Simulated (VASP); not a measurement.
# LiF in VASP: single point with LDA

Aim: the single point of LiF with LDA.

Program: VASP 6.6.1. These are calculated values, not measurements. Logs are shortened: lines on timing, memory, paths and dates and some standing lists are left out, and cuts for length are marked.

### 1 The cell of the first run

The cell holds a slab with vacuum, 6 atoms: a = 2.764 Å, b = 2.764 Å, c = 20.929 Å, α = 90.00°, β = 90.00°, γ = 90.00°.

### 2 Single point, LDA

INCAR reads:

```
SYSTEM = LiF
ALGO     = Normal         ! electronic algorithm
DIPOL    = 0.5 0.5 0.284
EDIFF    = 1E-6           ! SCF threshold, eV
ENCUT    = 650            ! plane-wave cutoff, eV
GGA      = CA             ! functional
GGA_COMPAT= .FALSE.      
IDIPOL   = 3            
ISIF     = 2              ! what is computed and relaxed
ISMEAR   = 0              ! smearing method
LASPH    = .TRUE.         ! aspherical terms in the spheres
LCHARG   = .FALSE.        ! write CHGCAR
LDIPOL   = .TRUE.       
LREAL    = .FALSE.        ! projectors in reciprocal space
LWAVE    = .FALSE.        ! write WAVECAR
NBANDS   = 24             ! bands
NELM     = 120            ! most SCF steps
NELMDL   = -8           
PREC     = Accurate       ! precision mode
SIGMA    = 0.05           ! smearing width, eV
```

KPOINTS reads:

```
k-points
0
G
  10 10 1
  0 0 0
```

POSCAR reads:

```
LiF
1.0
    2.7640159501      0.0000000000      0.0000000000
    0.0000000000      2.7640159501      0.0000000000
    0.0000000000      0.0000000000     20.9288097712
Li F
3 3
Direct
    0.5000000000      0.5000000000      0.1911241033
    0.0000000000      0.0000000000      0.2846733388
    0.5000000000      0.5000000000      0.3760799820
    0.0000000000      0.0000000000      0.1911241033
    0.5000000000      0.5000000000      0.2841065153
    0.0000000000      0.0000000000      0.3788466644
```

Potentials or basis: VASP PAW LDA potentials, release 64 (Li_sv, F).

Launch:

```bash
$ cat potpaw_LDA.64/Li_sv/POTCAR potpaw_LDA.64/F/POTCAR > POTCAR
$ mpirun -np 1 vasp_std > vasp.out
```

OUTCAR:

```text
SYSTEM = LiF
   EDIFF = 1E-6
   ENCUT = 650
   GGA = CA
   ISIF = 2
   ISMEAR = 0
   LASPH = .TRUE.
   LREAL = .FALSE.
   NELM = 120
   NELMDL = -8
   PREC = Accurate

 ion  position               nearest neighbor table
   1  0.500  0.500  0.191-   5 1.95   4 1.95   4 1.95   4 1.95   4 1.95
   2  0.000  0.000  0.285-   5 1.95   5 1.95   5 1.95   5 1.95   4 1.96   6 1.97
   3  0.500  0.500  0.376-   5 1.92   6 1.96   6 1.96   6 1.96   6 1.96
   4  0.000  0.000  0.191-   1 1.95   1 1.95   1 1.95   1 1.95   2 1.96
   5  0.500  0.500  0.284-   3 1.92   1 1.95   2 1.95   2 1.95   2 1.95   2 1.95
   6  0.000  0.000  0.379-   3 1.96   3 1.96   3 1.96   3 1.96   2 1.97

  LATTYP: Found a simple tetragonal cell.
 ALAT       =     2.7640159501
 C/A-ratio  =     7.5718845872

  Lattice vectors:

 A1 = (   2.7640159501,   0.0000000000,   0.0000000000)
 A2 = (   0.0000000000,   2.7640159501,   0.0000000000)
 A3 = (   0.0000000000,   0.0000000000,  20.9288097712)

Analysis of symmetry for initial positions (statically):
=====================================================================
 Subroutine PRICEL returns:
 Original cell was already a primitive cell.

 Routine SETGRP: Setting up the symmetry group for a
 simple tetragonal supercell.

 Subroutine GETGRP returns: Found  8 space group operations
 (whereof  8 operations were pure point group operations)
 out of a pool of 16 trial point group operations.

The static configuration has the point symmetry C_4v.

Analysis of symmetry for dynamics (positions and initial velocities):
=====================================================================
 Subroutine PRICEL returns:
 Original cell was already a primitive cell.

 Routine SETGRP: Setting up the symmetry group for a
 simple tetragonal supercell.

 Subroutine GETGRP returns: Found  8 space group operations
 (whereof  8 operations were pure point group operations)
 out of a pool of 16 trial point group operations.

The dynamic configuration has the point symmetry C_4v.

 Subroutine INISYM returns: Found  8 space group operations
 (whereof  8 operations are pure point group operations),
 and found     1 'primitive' translations

----------------------------------------------------------------------------------------

                                     Primitive cell

  volume of cell :     159.8916

  direct lattice vectors                    reciprocal lattice vectors
[... 100 lines left out ...]
   TEBEG  =    0.0;   TEEND  =   0.0 temperature during run
   PSTRESS=    0.0 pullay stress
   NELECT =      30.0000    total number of electrons
   NUPDOWN=      -1.0000    fix difference up-down
   EMIN   =  10.00;   EMAX   =-10.00  energy-range for DOS
   EFERMI =   0.00;   METHOD = LEGACY
   ISMEAR =     0;   SIGMA  =   0.05  broadening in eV -4-tet -1-fermi 0-gaus
   EFERMI_NEDOS =   21; number of points for ismear=-14 and -15
   IALGO  =     38    algorithm
   IMIX   =      4    mixing-type and parameters
     AMIX     =   0.40;   BMIX     =  1.00
     AMIX_MAG =   1.60;   BMIX_MAG =  1.00
  volume/ion in A,a.u.               =      26.65       179.83
  Fermi-wavevector in a.u.,A,eV,Ry     =   0.937217  1.771083 11.951021  0.878375
  Thomas-Fermi vector in A             =   2.064305
   LORBIT       =      0    0 simple, 1 ext, 2 COOP (PROOUT), +10 PAW based schemes
   GGA     = CA    functional components
   LHFCALC =     F    Hartree Fock is set to
   AEXX    =    0.0000 exact exchange contribution
   IVDW    =     0    specifies the selected vdW correction
   LEPSILON=     F    determine dielectric tensor
   LRPA    =     F    only Hartree local field effects (RPA)
 non-spin polarized calculation
 Gauss-broadening in eV      SIGMA  =   0.05
  energy-cutoff  :      650.00
  volume of cell :      159.89
 maximum number of plane-waves:      6064
 NGX is ok and might be reduce to    24

 dipolmoment           0.000000      0.000000     -0.000002 electrons x Angstroem

 number of electron      30.0000012 magnetization

 dipolmoment           0.000000      0.000000      0.021626 electrons x Angstroem

 Free energy of the ion-electron system (eV)
  ---------------------------------------------------
  ext. energy  EPLUGINS =         0.00000000
  ---------------------------------------------------
  free energy    TOTEN  =       -31.03581602 eV

  energy without entropy =      -31.03581602  energy(sigma->0) =      -31.03581602

 E-fermi :  -5.3991     XC(G=0):  -3.6907

 val. band max:       -5.7542696647   @ k =   0.5000   0.0000   0.0000
 cond. band min:       0.9390573721   @ k =   0.0000   0.0000   0.0000
 fundamental gap:      6.6933270368
 Fermi energy:        -5.3990763221

 k-point     1 :       0.0000    0.0000    0.0000
  band No.  band energies     occupation
      1     -45.7469      2.00000
      2     -45.5381      2.00000
      3     -45.3483      2.00000
      4     -25.5031      2.00000
      5     -24.9912      2.00000
      6     -24.7322      2.00000
[... 556 lines left out ...]
     23       9.8688      0.00000
     24      10.2561      0.00000

------------------------ aborting loop because EDIFF is reached ----------------------------------------

 vacuum level on the upper side and lower side of the slab       (xc-potential included)         0.087        -0.410

  FORCE on cell =-STRESS in cart. coord.  units (eV):
  Direction    XX          YY          ZZ          XY          YZ          ZX
  --------------------------------------------------------------------------------------
  -------------------------------------------------------------------------------------
  Total       -1.6746867     -1.6746867     -0.3063151      0.0000000      0.0000000      0.0000000
  in kB      -16.7810266    -16.7810266     -3.0693996      0.0000000      0.0000000      0.0000000
  external PRESSURE =     -12.2104843 kB  Pullay stress =       0.0000000 kB

 VOLUME and BASIS-vectors are now :
 -----------------------------------------------------------------------------
  energy-cutoff  :      650.00
  volume of cell :      159.89
      direct lattice vectors                 reciprocal lattice vectors
     2.764015950  0.000000000  0.000000000     0.361792413  0.000000000  0.000000000
     0.000000000  2.764015950  0.000000000     0.000000000  0.361792413  0.000000000
     0.000000000  0.000000000 20.928809771     0.000000000  0.000000000  0.047781026

 POSITION                                       TOTAL-FORCE (eV/Angst)
 -----------------------------------------------------------------------------------
      1.38201      1.38201      4.00000         0.000000     -0.000000      0.272165
      0.00000      0.00000      5.95787        -0.000000     -0.000000     -0.002666
      1.38201      1.38201      7.87091        -0.000000     -0.000000     -0.003713
      0.00000      0.00000      4.00000        -0.000000     -0.000000     -0.274318
      1.38201      1.38201      5.94601        -0.000000      0.000000      0.020889
      0.00000      0.00000      7.92881        -0.000000     -0.000000     -0.012357
 -----------------------------------------------------------------------------------
    total drift:                                0.000000      0.000000     -0.000379

  FREE ENERGIE OF THE ION-ELECTRON SYSTEM (eV)
  ---------------------------------------------------
  free  energy   TOTEN  =       -31.0358160208 eV

  energy  without entropy=      -31.0358160208  energy(sigma->0) =      -31.03581602

 vacuum level on the upper side and lower side of the slab         2.139         1.632
```

stdout:

```text
POSCAR found type information on POSCAR LiF
 POSCAR found :  2 types and       6 ions
 scaLAPACK will be used
 LDA part: xc-table for (Slater(with rela. corr.)+CA(PZ))
 , standard interpolation
 POSCAR, INCAR and KPOINTS ok, starting setup
 FFT: planning ... GRIDC
 FFT: planning ... GRID_SOFT
 FFT: planning ... GRID
 WAVECAR not read
 entering main loop
```

It took 2.2 min on 1 thread of Intel Xeon 8481C, shared host; peak memory 0.29 GiB.

Results:

| Quantity | Value |
| --- | --- |
| Free energy | -31.0358 eV |
| Largest force | 0.274 eV/Å |
| Band gap on the k mesh | 6.69 eV (least direct gap 6.81 eV) |

Forces on the atoms (eV/Å):
```
Li   0.000  0.000  0.272
Li   0.000  0.000 -0.003
Li   0.000  0.000 -0.004
F    0.000  0.000 -0.274
F    0.000  0.000  0.021
F    0.000  0.000 -0.012
```
